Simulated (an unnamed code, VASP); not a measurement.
## ZnCu2SnSe4: VASP beside the unnamed code

File INCAR:

```
SYSTEM = ZnCu2SnSe4
ALGO = Normal ; EDIFF = 1E-7
ENCUT = 520 ; GGA = PS
ISIF = 2 ; ISMEAR = -1
LASPH = .True. ; LCHARG = .False.
LREAL = .False. ; LWAVE = .False.
NBANDS = 46 ; NELM = 80
PREC = Accurate ; SIGMA = 0.05
```

Contents of KPOINTS:

```
k-points
0
Gamma
  7 7 7
  0 0 0
```

Contents of POSCAR:

```
ZnCu2SnSe4
1.0
   -2.8441000000      2.8441000000      5.6689000000
    2.8441000000     -2.8441000000      5.6689000000
    2.8441000000      2.8441000000     -5.6689000000
Sn Se Zn Cu
1 4 1 2
Direct
    0.5000000000      0.5000000000      0.0000000000
    0.8873000000      0.3699000000      0.0000000000
    0.1127000000      0.1127000000      0.4826000000
    0.3699000000      0.8873000000      0.0000000000
    0.6301000000      0.6301000000      0.5174000000
    0.0000000000      0.0000000000      0.0000000000
    0.2500000000      0.7500000000      0.5000000000
    0.7500000000      0.2500000000      0.5000000000
```

The input input.yaml:

```yaml
crystal:
  lattice:
    - [-2.8441, 2.8441, 5.6689]
    - [2.8441, -2.8441, 5.6689]
    - [2.8441, 2.8441, -5.6689]
  atoms:
    - { symbol: Sn, position: [0.5, 0.5, 0.0] }
    - { symbol: Se, position: [0.8873, 0.3699, 0.0] }
    - { symbol: Se, position: [0.1127, 0.1127, 0.4826] }
    - { symbol: Se, position: [0.3699, 0.8873, 0.0] }
    - { symbol: Se, position: [0.6301, 0.6301, 0.5174] }
    - { symbol: Zn, position: [0.0, 0.0, 0.0] }
    - { symbol: Cu, position: [0.25, 0.75, 0.5] }
    - { symbol: Cu, position: [0.75, 0.25, 0.5] }
hamiltonian:
  xc: pbesol
  pseudopotentials: { kind: paw }
kpoints:
  mp_grid: { grid: [7, 7, 7] }
  band_path:
    path:
      - [[0.0, 0.0, 0.0], [0.5, -0.5, 0.0], [0.5, -0.5, 0.125852584], [0.312926292, -0.312926292, 0.312926292], [0.0, 0.0, 0.0], [0.5, 0.5, -0.5], [0.687073708, 0.312926292, -0.312926292], [0.5, 0.0, 0.0], [0.75, -0.25, -0.25], [0.874147416, 0.125852584, -0.5], [0.5, 0.5, -0.5]]
      - [[0.5, -0.5, 0.0], [0.75, -0.25, -0.25]]
    npoints: 10
scf:
  occupations: { method: fermi_dirac, width: 0.05 }
  n_extra_bands: 20
output:
  forces: true
  stress: true
  eigenvalues: true
  fatbands: true
```

Alike in both runs: functional PBEsol; k mesh 7 × 7 × 7; occupations fermi-dirac, width 0.05 eV; no spin polarisation.

|  | VASP | unnamed code |
| --- | --- | --- |
| version | VASP 6.6.1 | unnamed code |
| potentials or method | VASP PAW PBE potentials, release 64 (Sn_d, Se, Zn, Cu) | unnamed-code PAW |
| plane-wave cutoff (eV) | 520 | 420 |
| valence electrons in the cell | 72 | 128 |
| task | single point | band structure |

VASP gave:

* gap on the k mesh at the Fermi level (eV): none
* pressure (GPa): 0.0
* traceless stress, the component that is largest in VASP (GPa): 0.45
* rms of the force components (eV/Å): 0.343

Q: Estimate the unnamed code's values.

A: gap on the k mesh at the Fermi level (eV): none; pressure (GPa): -0.3; traceless stress, the component that is largest in VASP (GPa): 0.44; rms of the force components (eV/Å): 0.347.

VASP's potentials were made for PBE, not for PBEsol. Atom by atom the forces differ by 0.006 eV/Å (rms over components). A gap of «none» marks a metal or a gap that the smearing closes. The functional is the same, so the differences come from potentials, cutoffs and numerics. VASP's potentials hold 72 valence electrons a cell and the unnamed code's 128, so a difference there can come from the potentials and not from the codes.

Run times:

- unnamed code: 59 s of wall time on 4 threads of an AMD EPYC 7R13 (Zen 3), started by `dft run input.yaml --threads 4 --pin off --max-ram 11264MiB --backend cpu --events-out ev --progress --plain --runs-dir out`.

Each run was timed once on a shared host, so it is rough. A time includes anything else that the run computed. The unnamed code was a development build. These times show the scale of the cost.
